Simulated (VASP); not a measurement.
Write the native input for VASP 6.6.1 that does the following.

- Task: single point
- Functional: PBE0
- Potentials or basis: VASP PAW PBE potentials, release 64 (Te, Pb_d)
- Cutoff: 520 eV
- k mesh: 6 × 6 × 6
- Occupations: fermi-dirac, width 0.02 eV
- Spin: no spin polarisation
- Dipole correction: no
- Grid for exact exchange (PRECFOCK): Normal
- Further INCAR settings: ALGO = Normal; EDIFF = 1e-06; NBANDS = 17
- Share of exact exchange: 0.25

The system is TePb.

```
Te Pb
1.0
     0.00000    3.26867    3.26867
     3.26867    0.00000    3.26867
     3.26867    3.26867    0.00000
Te Pb
1 1
Direct
  0.50000 0.50000 0.50000
  0.00000 0.00000 0.00000
```

These files were run (other wordings do the same):

POSCAR

```
TePb
1.0
    0.0000000000      3.2686743700      3.2686743700
    3.2686743700      0.0000000000      3.2686743700
    3.2686743700      3.2686743700      0.0000000000
Te Pb
1 1
Direct
    0.5000000000      0.5000000000      0.5000000000
    0.0000000000      0.0000000000      0.0000000000
```

INCAR.step1

```
SYSTEM = TePb
  PREC = Accurate
  ENCUT = 520
  EDIFF = 1E-5
  ISMEAR = -1
  SIGMA = 0.02
  LREAL = .FALSE.
  LASPH = .TRUE.
  NELM = 80
  ALGO = Normal
  ISIF = 2
  LWAVE = .TRUE.
  NBANDS = 17
  GGA = PE
```

INCAR.step2

```
SYSTEM = TePb
  PREC = Accurate
  ENCUT = 520
  EDIFF = 1E-6
  ISMEAR = -1
  SIGMA = 0.02
  LREAL = .FALSE.
  LASPH = .TRUE.
  NELM = 80
  ALGO = Normal
  ISIF = 2
  LWAVE = .FALSE.
  LCHARG = .TRUE.
  GGA = PE
  LHFCALC = .TRUE.
  AEXX = 0.25
  PRECFOCK = Normal
  LELF = .TRUE.
  LVHAR = .TRUE.
  NBANDS = 17
  ISTART = 1
```

KPOINTS

```
Automatic mesh
0
G
  6 6 6
  0 0 0
```

Potentials or basis: VASP PAW PBE potentials, release 64 (Te, Pb_d).

Launch:

```console
$ cat potpaw_PBE.64/Te/POTCAR potpaw_PBE.64/Pb_d/POTCAR > POTCAR
$ cp INCAR.step1 INCAR
$ mpirun -np 1 vasp_std > vasp.out
$ cp INCAR.step2 INCAR
$ mpirun -np 1 vasp_std > vasp.out
```

Results of the run:

```json
{
  "Pressure": "-0.6 GPa",
  "Band gap on the k mesh": "1.74 eV"
}
```

Caveat: the PAW data sets were made with another functional, which shifts forces and pressure a little; spin-orbit coupling is left out, which moves the levels of the heavy elements.

It took 2 h on 1 thread of Oxide Virtual Turin-like Processor, with other jobs on the host, peak memory 0.22 GiB.
